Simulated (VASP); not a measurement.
Write the native input for VASP 6.6.1 that does the following.

* Task: electric field gradients
* Functional: PBE
* Potentials or basis: VASP PAW PBE potentials, release 64 (Au)
* Cutoff: 520 eV
* k mesh: 12 × 12 × 12
* Occupations: fermi-dirac, width 0.08 eV
* Spin: no spin polarisation
* Dipole correction: no
* Further INCAR settings: ALGO = Normal; EDIFF = 1e-08; NBANDS = 12

The structure of Au lies in POSCAR:

```
Au
1.0
    2.7478366896      0.0000000000      0.0000000000
    0.0000000000      2.7478366896      0.0000000000
    0.0000000000      0.0000000000      2.7478366896
Au
1
Direct
    0.0000000000      0.0000000000      0.0000000000
```

These files were run (other wordings do the same):

INCAR

```
SYSTEM = Au
ALGO = Normal ; EDIFF = 1E-8
ENCUT = 520 ; GGA = PE
ISIF = 2 ; ISMEAR = -1
LASPH = .True. ; LCHARG = .False.
LEFG = .True. ; LREAL = .False.
LWAVE = .False. ; NBANDS = 12
NELM = 80 ; PREC = Accurate
SIGMA = 0.08
```

KPOINTS

```
k-points
0
Gamma
  12 12 12
  0 0 0
```

Potentials or basis: VASP PAW PBE potentials, release 64 (Au).

Command:

```bash
$ cat potpaw_PBE.64/Au/POTCAR > POTCAR
$ mpirun -np 1 vasp_std > vasp.out
```

It gave:

```json
{
 "Pressure": "-0.2 GPa"
}
```

Caveat: without QUAD_EFG the Cq values of the log hold for a quadrupole moment of 1 mb, not for the nuclei.

Run time: 9.7 s on 1 thread of Intel(R) Xeon(R) 6975P-C (Granite Rapids), with other jobs on the host, peak memory 0.14 GiB.
